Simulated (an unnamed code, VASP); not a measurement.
# One calculation of ZnSe, two programs

```
Zn Se
1.0
     4.04144    0.00000    0.00000
     0.00000    4.04144    0.00000
     0.00000    0.00000    6.27105
Zn Se
2 2
Direct
  0.00000 0.00000 0.00000
  0.50000 0.50000 0.00000
  0.00000 0.50000 0.24628
  0.50000 0.00000 0.75372
```

Alike in both runs: task single point; functional PBE; dispersion D3(BJ); k mesh 8 × 8 × 6; occupations gaussian, width 0.05 eV; no spin polarisation.

|  | VASP | unnamed code |
| --- | --- | --- |
| version | VASP 6.6.1 | unnamed code |
| potentials or method | VASP PAW PBE potentials, release 64 (Zn, Se) | scalar-relativistic, plane waves, PAW |
| plane-wave cutoff (eV) | 520 | 420 |
| valence electrons in the cell | 36 | 56 |

The unnamed code gave:

| Item | Value |
| --- | --- |
| gap on the k mesh at the Fermi level (eV) | 1.91 |
| least direct gap on the mesh (eV) | 1.91 |
| pressure (GPa) | -1.9 |
| traceless stress, the component that is largest in VASP (GPa) | -0.94 |
| rms of the force components (eV/Å) | 0.114 |

**Question.** Estimate VASP's values.

**Answer.** gap on the k mesh at the Fermi level (eV): 1.92; least direct gap on the mesh (eV): 1.92; pressure (GPa): -1.7; traceless stress, the component that is largest in VASP (GPa): -0.92; rms of the force components (eV/Å): 0.098.

Atom by atom the forces differ by 0.016 eV/Å (rms over components). VASP's potentials hold 36 valence electrons a cell and the unnamed code's 56, so a difference there can come from the potentials and not from the codes.
